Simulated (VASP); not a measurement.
# Be (P4_2/mnm) in VASP: further runs, part 2 of 2

VASP 6.6.1. The steps go on from the part before.

### Step 3. Single point, PBE

Input file INCAR:

```
  ALGO = Normal
  EDIFF = 1E-6
  ENCUT = 600
  GGA = PE
  GGA_COMPAT = False
  ISIF = 2
  ISMEAR = -1
  LASPH = True
  LCHARG = False
  LREAL = False
  LWAVE = False
  NBANDS = 12
  NELM = 120
  PREC = Accurate
  SIGMA = 0.1
```

Input file KPOINTS:

```
k-points
0
Gamma
  8 8 14
```

Input file POSCAR:

```
Be
1.0
    3.7468140000      0.0000000000      0.0000000000
    0.0000000000      3.7468140000      0.0000000000
    0.0000000000      0.0000000000      2.2812800000
Be
4
Direct
    0.2974080000      0.2974080000      0.0000000000
    0.7025920000      0.7025920000      0.0000000000
    0.2025920000      0.7974080000      0.5000000000
    0.7974080000      0.2025920000      0.5000000000
```

Potentials or basis: VASP PAW PBE potentials, release 64 (Be).

The run is started by

```bash
> cat potpaw_PBE.64/Be/POTCAR > POTCAR
> mpirun -np 1 vasp_std > vasp.out
```

OUTCAR:

```text
EDIFF = 1E-6
   ENCUT = 600
   GGA = PE
   ISIF = 2
   ISMEAR = -1
   LASPH = True
   LREAL = False
   NELM = 120
   PREC = Accurate

 ion  position               nearest neighbor table
   1  0.297  0.297  0.000-   2 2.15   3 2.22   4 2.22   3 2.22   4 2.22   3 2.22   3 2.22   4 2.22
                             4 2.22
   2  0.703  0.703  0.000-   1 2.15   3 2.22   4 2.22   3 2.22   4 2.22   4 2.22   4 2.22   3 2.22
                             3 2.22
   3  0.203  0.797  0.500-   4 2.15   2 2.22   1 2.22   1 2.22   2 2.22   1 2.22   1 2.22   2 2.22
                             2 2.22
   4  0.797  0.203  0.500-   3 2.15   2 2.22   1 2.22   1 2.22   2 2.22   2 2.22   2 2.22   1 2.22
                             1 2.22

  LATTYP: Found a simple tetragonal cell.
 ALAT       =     3.7468140000
 C/A-ratio  =     0.6088586196

  Lattice vectors:

 A1 = (   3.7468140000,   0.0000000000,   0.0000000000)
 A2 = (   0.0000000000,   3.7468140000,   0.0000000000)
 A3 = (   0.0000000000,   0.0000000000,   2.2812800000)

Analysis of symmetry for initial positions (statically):
=====================================================================
 Subroutine PRICEL returns:
 Original cell was already a primitive cell.

 Routine SETGRP: Setting up the symmetry group for a
 simple tetragonal supercell.

 Subroutine GETGRP returns: Found 16 space group operations
 (whereof  8 operations were pure point group operations)
 out of a pool of 16 trial point group operations.

The static configuration has the point symmetry D_2h.
 The point group associated with its full space group is D_4h.

Analysis of symmetry for dynamics (positions and initial velocities):
=====================================================================
 Subroutine PRICEL returns:
 Original cell was already a primitive cell.

 Routine SETGRP: Setting up the symmetry group for a
 simple tetragonal supercell.

 Subroutine GETGRP returns: Found 16 space group operations
 (whereof  8 operations were pure point group operations)
 out of a pool of 16 trial point group operations.

The dynamic configuration has the point symmetry D_2h.
 The point group associated with its full space group is D_4h.

 Subroutine INISYM returns: Found 16 space group operations
 (whereof  8 operations are pure point group operations),
 and found     1 'primitive' translations

----------------------------------------------------------------------------------------

                                     Primitive cell

  volume of cell :      32.0260

  direct lattice vectors                    reciprocal lattice vectors
     3.746814000  0.000000000  0.000000000     0.266893419  0.000000000  0.000000000
     0.000000000  3.746814000  0.000000000     0.000000000  0.266893419  0.000000000
     0.000000000  0.000000000  2.281280000     0.000000000  0.000000000  0.438350400

  length of vectors
     3.746814000  3.746814000  2.281280000     0.266893419  0.266893419  0.438350400

  position of ions in fractional coordinates (direct lattice)
     0.297408000  0.297408000  0.000000000
     0.702592000  0.702592000  0.000000000
     0.202592000  0.797408000  0.500000000
     0.797408000  0.202592000  0.500000000

  ion indices of the primitive-cell ions
   primitive index   ion index
[... 59 lines left out ...]
   number of dos      NEDOS =    301   number of ions     NIONS =      4
   total plane-waves  NPLWV =  16200
   dimension x,y,z NGX =    30 NGY =   30 NGZ =   18
   dimension x,y,z NGXF=    60 NGYF=   60 NGZF=   36
   ions per type =               4
   NGX,Y,Z   is equivalent  to a cutoff of  13.31, 13.31, 13.12 a.u.
   NGXF,Y,Z  is equivalent  to a cutoff of  26.62, 26.62, 26.23 a.u.
 SYSTEM =  unknown system
   PREC   = accura    normal or accurate (medium, high low for compatibility)
   ISTART =      0    job   : 0-new  1-cont  2-samecut
   ICHARG =      2    charge: 1-file 2-atom 10-const
   ISPIN  =      1    spin polarized calculation?
   LNONCOLLINEAR =      F non collinear calculations
   LSORBIT =      F    spin-orbit coupling
   LASPH  =      T    aspherical Exc in radial PAW
   ENCUT  =  600.0 eV  44.10 Ry    6.64 a.u.   7.48  7.48  4.56*2*pi/ulx,y,z
   NELM   =    120;   NELMIN=  2; NELMDL= -5     # of ELM steps
   EDIFF  = 0.1E-05   stopping-criterion for ELM
   LREAL  =      F    real-space projection
   EDIFFG = 0.1E-04   stopping-criterion for IOM
   NSW    =      0    number of steps for IOM
   IBRION =     -1    ionic relax: 0-MD 1-quasi-New 2-CG
   NFREE  =      0    steps in history (QN), initial steepest desc. (CG)
   ISIF   =      2    stress and relaxation
   ISYM   =      2    0-nonsym 1-usesym 2-fastsym
   POTIM  = 0.5000    time-step for ionic-motion
   TEBEG  =    0.0;   TEEND  =   0.0 temperature during run
   PSTRESS=    0.0 pullay stress
   NELECT =       8.0000    total number of electrons
   NUPDOWN=      -1.0000    fix difference up-down
   EMIN   =  10.00;   EMAX   =-10.00  energy-range for DOS
   EFERMI =   0.00;   METHOD = LEGACY
   ISMEAR =    -1;   SIGMA  =   0.10  broadening in eV -4-tet -1-fermi 0-gaus
   EFERMI_NEDOS =   21; number of points for ismear=-14 and -15
   IALGO  =     38    algorithm
   IMIX   =      4    mixing-type and parameters
     AMIX     =   0.40;   BMIX     =  1.00
     AMIX_MAG =   1.60;   BMIX_MAG =  1.00
  volume/ion in A,a.u.               =       8.01        54.03
  Fermi-wavevector in a.u.,A,eV,Ry     =   1.031028  1.948361 14.463253  1.063019
  Thomas-Fermi vector in A             =   2.165156
   LORBIT       =      0    0 simple, 1 ext, 2 COOP (PROOUT), +10 PAW based schemes
   GGA     = PE    functional components
   LHFCALC =     F    Hartree Fock is set to
   AEXX    =    0.0000 exact exchange contribution
   IVDW    =     0    specifies the selected vdW correction
   LEPSILON=     F    determine dielectric tensor
   LRPA    =     F    only Hartree local field effects (RPA)
 non-spin polarized calculation
  energy-cutoff  :      600.00
  volume of cell :       32.03
 maximum number of plane-waves:      1089
 NGX is ok and might be reduce to    30

 number of electron       8.0000000 magnetization

 Free energy of the ion-electron system (eV)
  ---------------------------------------------------
  ext. energy  EPLUGINS =         0.00000000
  ---------------------------------------------------
  free energy    TOTEN  =       -14.85853620 eV

  energy without entropy =      -14.84172034  energy(sigma->0) =      -14.85012827

 E-fermi :   6.8035     XC(G=0): -10.5624

 val. band max:        6.7898822375   @ k =   0.1250   0.0000   0.2857
 cond. band min:       6.8053940062   @ k =   0.2500   0.0000   0.3571
 fundamental gap:      0.0155117687
 Fermi energy:         6.8035318369

 k-point     1 :       0.0000    0.0000    0.0000
  band No.  band energies     occupation
      1      -4.3590      2.00000
      2       1.8371      2.00000
      3       2.4107      2.00000
      4       5.7795      1.99993
      5       5.7795      1.99993
      6      11.6386      0.00000
      7      11.6386      0.00000
      8      14.1941      0.00000
      9      16.0188      0.00000
     10      17.3266      0.00000
     11      22.8930      0.00000
     12      22.8930      0.00000
[... 331 lines left out ...]
 k-point    24 :       0.5000    0.1250    0.0714
  band No.  band energies     occupation
      1      -2.1534      2.00000
      2      -2.1534      2.00000
      3       3.5151      2.00000
      4       3.5151      2.00000
      5       9.3253      0.00000
      6       9.3253      0.00000
      7      15.8932      0.00000
      8      15.8932      0.00000
      9      17.5707      0.00000
     10      17.5707      0.00000
     11      22.4147      0.00000
     12      22.4147      0.00000

 [... further k-points ...]

------------------------ aborting loop because EDIFF is reached ----------------------------------------

  FORCE on cell =-STRESS in cart. coord.  units (eV):
  Direction    XX          YY          ZZ          XY          YZ          ZX
  --------------------------------------------------------------------------------------
  -------------------------------------------------------------------------------------
  Total        0.1153875      0.1153875     -0.1301983     -0.0000000      0.0000000      0.0000000
  in kB        5.7725321      5.7725321     -6.5134801     -0.0000000      0.0000000      0.0000000
  external PRESSURE =       1.6771947 kB  Pullay stress =       0.0000000 kB

 VOLUME and BASIS-vectors are now :
 -----------------------------------------------------------------------------
  energy-cutoff  :      600.00
  volume of cell :       32.03
      direct lattice vectors                 reciprocal lattice vectors
     3.746814000  0.000000000  0.000000000     0.266893419  0.000000000  0.000000000
     0.000000000  3.746814000  0.000000000     0.000000000  0.266893419  0.000000000
     0.000000000  0.000000000  2.281280000     0.000000000  0.000000000  0.438350400

 POSITION                                       TOTAL-FORCE (eV/Angst)
 -----------------------------------------------------------------------------------
      1.11433      1.11433      0.00000         0.000027      0.000027     -0.000000
      2.63248      2.63248      0.00000        -0.000027     -0.000027      0.000000
      0.75907      2.98774      1.14064        -0.000027      0.000027      0.000000
      2.98774      0.75907      1.14064         0.000027     -0.000027      0.000000
 -----------------------------------------------------------------------------------
    total drift:                                0.000000      0.000000      0.000000

  FREE ENERGIE OF THE ION-ELECTRON SYSTEM (eV)
  ---------------------------------------------------
  free  energy   TOTEN  =       -14.8585362049 eV

  energy  without entropy=      -14.8417203438  energy(sigma->0) =      -14.85012827
```

It took 45 s on 1 thread of Intel Xeon 8259CL, shared host; peak memory 0.17 GiB.

What came out:

```yaml
Free_energy: -14.8585 eV
Pressure: 0.2 GPa
Band_gap_on_the_k_mesh: zero (bands 4 and 5 overlap by 2.03 eV)
```

Stress tensor (GPa, compression positive):
```
 0.58  0.00  0.00
 0.00  0.58  0.00
 0.00  0.00 -0.65
```

The gap in the log of VASP goes by the Fermi energy; the results here count the filled bands.